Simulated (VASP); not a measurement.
# SiO2 (Fmm2) in VASP: single point with PBE

Aim: the single point of SiO2 with PBE.

All numbers are computed with VASP 6.6.1; they aren't measurements. Logs are shortened: lines on timing, memory, paths and dates and some standing lists are left out, and cuts for length are marked.

## 1. The cell of the first run

It takes space group Fmm2 (No. 42, orthorhombic). The conventional cell has a = 12.547 Å, b = 12.674 Å, c = 8.917 Å, α = 90.00°, β = 90.00°, γ = 90.00°. Within 2.2 Å of Si (site symmetry 1) lie 4 O at 1.62 to 1.63 Å. Si (site symmetry 2) has 4 O at 1.62 Å within 2.2 Å. Within 2.2 Å of O (site symmetry m) lie 2 Si at 1.62 Å. O (site symmetry 1) has 2 Si at 1.62 Å within 2.2 Å. O (site symmetry m) has 2 Si at 1.63 Å within 2.2 Å. O (site symmetry 1) has 2 Si at 1.62 Å within 2.2 Å.

## 2. Single point, PBE (xy shear strain of -1 %, then relaxed in part)

Input file INCAR:

```
SYSTEM = SiO2
PREC = Accurate ; ENCUT = 520
EDIFF = 1E-6 ; ISMEAR = -1
SIGMA = 0.02 ; LREAL = Auto
LASPH = .True. ; NELM = 80
ALGO = Normal ; ISIF = 2
LWAVE = .False. ; LCHARG = .False.
GGA = PE ; NBANDS = 63
```

Input file KPOINTS:

```
regular mesh
0
Gamma
  4 4 4
  0 0 0
```

Input file POSCAR:

```
SiO2
1.0
   -4.4807837866      4.4807837866      4.4584913300
    4.4807837866     -4.4807837866      4.4584913300
    4.4361988734      4.4361988734     -4.4584913300
Si O
6 12
Direct
    0.5014212051      0.7498468071      0.2515875103
    0.7498468071      0.5014212051      0.2515875103
    0.2501041534      0.7501041534      0.5000000000
    0.2498336947      0.4982592968      0.7484124897
    0.4982592968      0.2498336947      0.7484124897
    0.7501041534      0.2501041534      0.5000000000
    0.6753126731      0.3877945500      0.0000000000
    0.2925755213      0.6147923542      0.6143404713
    0.6782350500      0.0004518829      0.3856595287
    0.3877945500      0.6753126731      0.0000000000
    0.0004518829      0.6782350500      0.3856595287
    0.6147923542      0.2925755213      0.6143404713
    0.6170754864      0.6170754864      0.2979573009
    0.0004648523      0.3855095814      0.6784369407
    0.3855095814      0.0004648523      0.6784369407
    0.3191181855      0.3191181855      0.7020426991
    0.7070726407      0.3220279117      0.3215630593
    0.3220279117      0.7070726407      0.3215630593
```

Potentials or basis: VASP PAW PBE potentials, release 64 (Si, O).

Run with:

```sh
$ cat potpaw_PBE.64/Si/POTCAR potpaw_PBE.64/O/POTCAR > POTCAR
$ mpirun -np 1 vasp_std > vasp.out
```

OUTCAR:

```text
SYSTEM = SiO2
   PREC = Accurate
   ENCUT = 520
   EDIFF = 1E-6
   ISMEAR = -1
   LREAL = Auto
   LASPH = .True.
   NELM = 80
   ISIF = 2
   GGA = PE

 ion  position               nearest neighbor table
   1  0.501  0.750  0.252-  10 1.62   9 1.62  18 1.62  13 1.63   2 3.15
   2  0.750  0.501  0.252-   7 1.62  11 1.62  17 1.62  13 1.63   1 3.15
   3  0.250  0.750  0.500-  11 1.62   8 1.62  15 1.62  18 1.62
   4  0.250  0.498  0.748-  10 1.62   8 1.62  14 1.62  16 1.63   5 3.15
   5  0.498  0.250  0.748-   7 1.62  12 1.62  15 1.62  16 1.63   4 3.15
   6  0.750  0.250  0.500-   9 1.62  12 1.62  14 1.62  17 1.62
   7  0.675  0.388  0.000-   5 1.62   2 1.62
   8  0.293  0.615  0.614-   4 1.62   3 1.62
   9  0.678  0.000  0.386-   1 1.62   6 1.62
  10  0.388  0.675  0.000-   4 1.62   1 1.62
  11  0.000  0.678  0.386-   2 1.62   3 1.62
  12  0.615  0.293  0.614-   5 1.62   6 1.62
  13  0.617  0.617  0.298-   1 1.63   2 1.63
  14  0.000  0.386  0.678-   6 1.62   4 1.62
  15  0.386  0.000  0.678-   3 1.62   5 1.62
  16  0.319  0.319  0.702-   4 1.63   5 1.63
  17  0.707  0.322  0.322-   6 1.62   2 1.62
  18  0.322  0.707  0.322-   3 1.62   1 1.62

  LATTYP: Found a face centered orthorhombic cell.
 ALAT       =     8.9169826600
 B/A-ratio  =     1.4071424946
 C/A-ratio  =     1.4212846302

  Lattice vectors:

 A1 = (  -0.0445849132,   8.9169826600,   0.0000000000)
 A2 = (  -4.4807837866,   4.4807837866,   4.4584913300)
 A3 = (   4.4361988734,   4.4361988734,   4.4584913300)

Analysis of symmetry for initial positions (statically):
=====================================================================
 Subroutine PRICEL returns:
 Original cell was already a primitive cell.

 Routine SETGRP: Setting up the symmetry group for a
 face centered orthorhombic supercell.

 Subroutine GETGRP returns: Found  4 space group operations
 (whereof  4 operations were pure point group operations)
 out of a pool of  8 trial point group operations.

The static configuration has the point symmetry C_2v.

Analysis of symmetry for dynamics (positions and initial velocities):
=====================================================================
 Subroutine PRICEL returns:
 Original cell was already a primitive cell.

 Routine SETGRP: Setting up the symmetry group for a
 face centered orthorhombic supercell.

 Subroutine GETGRP returns: Found  4 space group operations
 (whereof  4 operations were pure point group operations)
 out of a pool of  8 trial point group operations.

The dynamic configuration has the point symmetry C_2v.

 Subroutine INISYM returns: Found  4 space group operations
 (whereof  4 operations are pure point group operations),
 and found     1 'primitive' translations

----------------------------------------------------------------------------------------

                                     Primitive cell

  volume of cell :     354.4973

  direct lattice vectors                    reciprocal lattice vectors
    -4.480783787  4.480783787  4.458491330     0.000560742  0.112148362  0.112145558
     4.480783787 -4.480783787  4.458491330     0.112148362  0.000560742  0.112145558
     4.436198873  4.436198873 -4.458491330     0.112709104  0.112709104  0.000000000

  length of vectors
     7.748096000  7.748096000  7.696613920     0.158600744  0.158600744  0.159394743

  position of ions in fractional coordinates (direct lattice)
     0.501421205  0.749846807  0.251587510
     0.749846807  0.501421205  0.251587510
     0.250104153  0.750104153  0.500000000
     0.249833695  0.498259297  0.748412490
     0.498259297  0.249833695  0.748412490
     0.750104153  0.250104153  0.500000000
[... 10 lines left out ...]
     0.707072641  0.322027912  0.321563059
     0.322027912  0.707072641  0.321563059

  ion indices of the primitive-cell ions
   primitive index   ion index
                 1           1
                 2           2
                 3           3
                 4           4
                 5           5
                 6           6
[... 10 lines left out ...]
                17          17
                18          18

----------------------------------------------------------------------------------------

 KPOINTS: regular mesh

Automatic generation of k-mesh.
 Grid dimensions read from file:
 generate k-points for:    4    4    4

 Generating k-lattice:

  Cartesian coordinates                     Fractional coordinates (reciprocal lattice)
     0.000140185  0.028037091  0.028036390     0.250000000  0.000000000  0.000000000
     0.028037091  0.000140185  0.028036390     0.000000000  0.250000000  0.000000000
     0.028177276  0.028177276  0.000000000     0.000000000  0.000000000  0.250000000

  Length of vectors
     0.039650186  0.039650186  0.039848686

  Shift w.r.t. Gamma in fractional coordinates (k-lattice)
     0.000000000  0.000000000  0.000000000

 Subroutine IBZKPT returns following result:
 ===========================================

 Found     18 irreducible k-points:

 Following reciprocal coordinates:
            Coordinates               Weight
  0.000000  0.000000  0.000000      1.000000
  0.250000  0.000000  0.000000      8.000000
  0.500000  0.000000  0.000000      4.000000
  0.250000  0.250000  0.000000      4.000000
  0.500000  0.250000  0.000000      8.000000
 -0.250000  0.250000  0.000000      2.000000
[... 10 lines left out ...]
 -0.250000  0.250000  0.500000      2.000000
  0.500000  0.500000  0.500000      1.000000
   k-points           NKPTS =     18   k-points in BZ     NKDIM =     18   number of bands    NBANDS=     63
   number of dos      NEDOS =    301   number of ions     NIONS =     18
   total plane-waves  NPLWV = 216000
   dimension x,y,z NGX =    60 NGY =   60 NGZ =   60
   dimension x,y,z NGXF=   120 NGYF=  120 NGZF=  120
   ions per type =               6  12
   NGX,Y,Z   is equivalent  to a cutoff of  12.87, 12.87, 12.96 a.u.
   NGXF,Y,Z  is equivalent  to a cutoff of  25.75, 25.75, 25.92 a.u.
 SYSTEM =  SiO2
   PREC   = accura    normal or accurate (medium, high low for compatibility)
   ISTART =      0    job   : 0-new  1-cont  2-samecut
   ICHARG =      2    charge: 1-file 2-atom 10-const
   ISPIN  =      1    spin polarized calculation?
   LNONCOLLINEAR =      F non collinear calculations
   LSORBIT =      F    spin-orbit coupling
   LASPH  =      T    aspherical Exc in radial PAW
   ENCUT  =  520.0 eV  38.22 Ry    6.18 a.u.  14.41 14.41 14.31*2*pi/ulx,y,z
   NELM   =     80;   NELMIN=  2; NELMDL= -5     # of ELM steps
   EDIFF  = 0.1E-05   stopping-criterion for ELM
   LREAL  =      T    real-space projection
   EDIFFG = 0.1E-04   stopping-criterion for IOM
   NSW    =      0    number of steps for IOM
   IBRION =     -1    ionic relax: 0-MD 1-quasi-New 2-CG
   NFREE  =      0    steps in history (QN), initial steepest desc. (CG)
   ISIF   =      2    stress and relaxation
   ISYM   =      2    0-nonsym 1-usesym 2-fastsym
   POTIM  = 0.5000    time-step for ionic-motion
   TEBEG  =    0.0;   TEEND  =   0.0 temperature during run
   PSTRESS=    0.0 pullay stress
   NELECT =      96.0000    total number of electrons
   NUPDOWN=      -1.0000    fix difference up-down
   EMIN   =  10.00;   EMAX   =-10.00  energy-range for DOS
   EFERMI =   0.00;   METHOD = LEGACY
   ISMEAR =    -1;   SIGMA  =   0.02  broadening in eV -4-tet -1-fermi 0-gaus
   EFERMI_NEDOS =   21; number of points for ismear=-14 and -15
   IALGO  =     38    algorithm
   IMIX   =      4    mixing-type and parameters
     AMIX     =   0.40;   BMIX     =  1.00
     AMIX_MAG =   1.60;   BMIX_MAG =  1.00
  volume/ion in A,a.u.               =      19.69       132.90
  Fermi-wavevector in a.u.,A,eV,Ry     =   1.059158  2.001519 15.263242  1.121817
  Thomas-Fermi vector in A             =   2.194494
   LORBIT       =      0    0 simple, 1 ext, 2 COOP (PROOUT), +10 PAW based schemes
   GGA     = PE    functional components
   LHFCALC =     F    Hartree Fock is set to
   AEXX    =    0.0000 exact exchange contribution
   IVDW    =     0    specifies the selected vdW correction
   LEPSILON=     F    determine dielectric tensor
   LRPA    =     F    only Hartree local field effects (RPA)
 non-spin polarized calculation
  energy-cutoff  :      520.00
  volume of cell :      354.50
 maximum number of plane-waves:      9580
 NGX is ok and might be reduce to    60
   NGX = 29   NGY = 29   NGZ = 29

 number of electron      95.9999997 magnetization

 Free energy of the ion-electron system (eV)
  ---------------------------------------------------
  ext. energy  EPLUGINS =         0.00000000
  ---------------------------------------------------
  free energy    TOTEN  =      -142.37812993 eV

  energy without entropy =     -142.37812993  energy(sigma->0) =     -142.37812993

 E-fermi :  -1.5564     XC(G=0):  -6.7132

 val. band max:       -2.0351787293   @ k =   0.5000   0.5000   0.5000
 cond. band min:       3.5803877268   @ k =   0.0000   0.0000   0.0000
 fundamental gap:      5.6155664561
 Fermi energy:        -1.5564286929

 k-point     1 :       0.0000    0.0000    0.0000
  band No.  band energies     occupation
      1     -21.2153      2.00000
      2     -20.3352      2.00000
      3     -20.3294      2.00000
      4     -20.3229      2.00000
      5     -19.8960      2.00000
      6     -19.8959      2.00000
[... 52 lines left out ...]
     59       7.7890      0.00000
     60       7.8071      0.00000

 k-point     2 :       0.2500    0.0000    0.0000
  band No.  band energies     occupation
      1     -21.1391      2.00000
      2     -20.5592      2.00000
      3     -20.3484      2.00000
      4     -20.3308      2.00000
      5     -19.8621      2.00000
      6     -19.7229      2.00000
[... 52 lines left out ...]
     59       7.7004      0.00000
     60       7.8203      0.00000

 k-point     3 :       0.5000    0.0000    0.0000
  band No.  band energies     occupation
      1     -20.9853      2.00000
      2     -20.8096      2.00000
      3     -20.3644      2.00000
      4     -20.3338      2.00000
      5     -19.8289      2.00000
      6     -19.6039      2.00000
[... 881 lines left out ...]
      6     -19.3582      2.00000
[... 52 lines left out ...]
     59       7.6369      0.00000
     60       7.9722      0.00000

 k-point    18 :       0.5000    0.5000    0.5000
  band No.  band energies     occupation
      1     -20.8267      2.00000
      2     -20.8264      2.00000
      3     -20.3391      2.00000
      4     -20.3389      2.00000
      5     -20.3380      2.00000
      6     -19.2993      2.00000
[... 52 lines left out ...]
     59       8.3437      0.00000
     60       8.3697      0.00000
 [bands above 60 left out]

------------------------ aborting loop because EDIFF is reached ----------------------------------------

  FORCE on cell =-STRESS in cart. coord.  units (eV):
  Direction    XX          YY          ZZ          XY          YZ          ZX
  --------------------------------------------------------------------------------------
  -------------------------------------------------------------------------------------
  Total       -0.6438621     -0.6438621     -0.6384503      0.6332709     -0.0000000      0.0000000
  in kB       -2.9099836     -2.9099836     -2.8855244      2.8621156     -0.0000000      0.0000000
  external PRESSURE =      -2.9018305 kB  Pullay stress =       0.0000000 kB

 VOLUME and BASIS-vectors are now :
 -----------------------------------------------------------------------------
  energy-cutoff  :      520.00
  volume of cell :      354.50
      direct lattice vectors                 reciprocal lattice vectors
    -4.480783787  4.480783787  4.458491330     0.000560742  0.112148362  0.112145558
     4.480783787 -4.480783787  4.458491330     0.112148362  0.000560742  0.112145558
     4.436198873  4.436198873 -4.458491330     0.112709104  0.112709104  0.000000000

 POSITION                                       TOTAL-FORCE (eV/Angst)
 -----------------------------------------------------------------------------------
      2.22923      0.00295      4.45707        -0.001390     -0.001728     -0.005281
      0.00295      2.22923      4.45707        -0.001728     -0.001390     -0.005281
      4.45849     -0.02229      2.23017         0.000000     -0.000000     -0.009411
      4.43325      2.20697     -0.00142         0.001728      0.001390     -0.005281
      2.20697      4.43325     -0.00142         0.001390      0.001728     -0.005281
     -0.02229      4.45849      2.23017        -0.000000      0.000000     -0.009411
[... 10 lines left out ...]
     -0.29878      3.15182      3.15455        -0.002296     -0.001888      0.001555
      3.15182     -0.29878      3.15455        -0.001888     -0.002296      0.001555
 -----------------------------------------------------------------------------------
    total drift:                                0.000005      0.000005     -0.004841

  FREE ENERGIE OF THE ION-ELECTRON SYSTEM (eV)
  ---------------------------------------------------
  free  energy   TOTEN  =      -142.3781299292 eV

  energy  without entropy=     -142.3781299292  energy(sigma->0) =     -142.37812993
```

Run time: 7 min. Hardware: 1 thread of Intel Xeon Platinum 8488C (Sapphire Rapids), shared host; peak memory 0.6 GiB.

Results:

| Item | Value |
| --- | --- |
| Free energy | -142.3781 eV |
| Pressure | -0.3 GPa |
| Largest force | 0.015 eV/Å |
| Band gap on the k mesh | 5.62 eV, indirect (least direct gap 5.67 eV) |

Forces on the atoms (eV/Å):
```
Si  -0.001 -0.002 -0.005
Si  -0.002 -0.001 -0.005
Si   0.000  0.000 -0.009
Si   0.002  0.001 -0.005
Si   0.001  0.002 -0.005
Si   0.000  0.000 -0.009
O    0.007 -0.007  0.004
O   -0.001  0.003  0.003
O   -0.003  0.001  0.003
O   -0.007  0.007  0.004
O    0.001 -0.003  0.003
O    0.003 -0.001  0.003
O    0.010  0.010  0.006
O    0.002  0.002  0.002
O    0.002  0.002  0.002
O   -0.010 -0.010  0.006
O   -0.002 -0.002  0.002
O   -0.002 -0.002  0.002
```

Stress tensor (GPa, compression positive):
```
-0.29  0.29  0.00
 0.29 -0.29  0.00
 0.00  0.00 -0.29
```

Levels at points of the mesh, in eV from the valence-band top:
```tsv
k point	band 44	band 45	band 46	band 47	band 48	band 49	band 50	band 51	band 52	band 53
(0.00, 0.00, 0.00)	-0.69	-0.27	-0.27	-0.26	-0.05	5.62	8.57	8.62	8.67	8.70
(0.50, 0.00, 0.00)	-0.60	-0.32	-0.29	-0.24	-0.02	6.79	7.05	8.40	8.63	8.75
(0.50, 0.50, 0.00)	-0.59	-0.32	-0.30	-0.24	-0.02	6.79	7.04	8.43	8.62	8.75
(0.00, 0.00, 0.50)	-0.60	-0.31	-0.29	-0.24	-0.02	6.79	7.06	8.37	8.64	8.75
(0.50, 0.50, 0.50)	-0.58	-0.58	0.00	0.00	0.00	7.62	7.62	7.74	8.18	8.19
```

Caveat: the cell differs from its parent crystal (xy shear strain of -1 %, then relaxed in part). A k mesh can miss the band edges.
